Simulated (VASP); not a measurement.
Si2MoN4: single point with PBE

The system is Si2MoN4, a sheet with vacuum.

```xyz
7
Lattice="2.8940 0.0000 0.0000 -1.4470 2.5063 0.0000 0.0000 0.0000 22.9878" Properties=species:S:1:pos:R:3 pbc="T T T"
N     0.0000    1.6708    8.0000
N     1.4470    0.8354   10.2507
N     1.4470    0.8354   12.7371
N     0.0000    1.6708   14.9878
Si    1.4470    0.8354    8.5107
Si    1.4470    0.8354   14.4771
Mo    0.0000    0.0000   11.4939
```

| Property | Result |
| --- | --- |
| Program | VASP 6.6.1 |
| Task | single point |
| Functional | PBE |
| Potentials or basis | VASP PAW PBE potentials, release 64 (N, Si, Mo_sv) |
| Cutoff | 520 eV |
| k mesh | 18 × 18 × 1 |
| Occupations | gaussian, width 0.03 eV |
| Spin | no spin polarisation |

- Largest force: 0.140 eV/Å
- Band gap on the k mesh: 1.78 eV (least direct gap 2.10 eV)

Forces in eV/Å, atoms in the order of the input:
```
N    0.000  0.000 -0.053
N    0.000  0.000 -0.056
N    0.000  0.000  0.056
N    0.000  0.000  0.053
Si   0.000  0.000 -0.140
Si   0.000  0.000  0.140
Mo   0.000  0.000  0.000
```

Levels at points of the mesh, in eV from the valence-band top:
```csv
k point,band 17,band 18,band 19,band 20,band 21,band 22,band 23,band 24,band 25,band 26
"(0.00, 0.00, 0.00)",-3.67,-2.56,-2.56,-2.33,0.00,2.82,2.82,3.16,3.16,4.08
"(0.50, 0.00, 0.00)",-4.09,-2.73,-1.96,-1.91,-1.01,2.44,2.91,3.17,3.53,4.89
```

Wall time 5.1 min on 1 thread of Intel Xeon 8481C, on a shared host, peak memory 0.42 GiB.
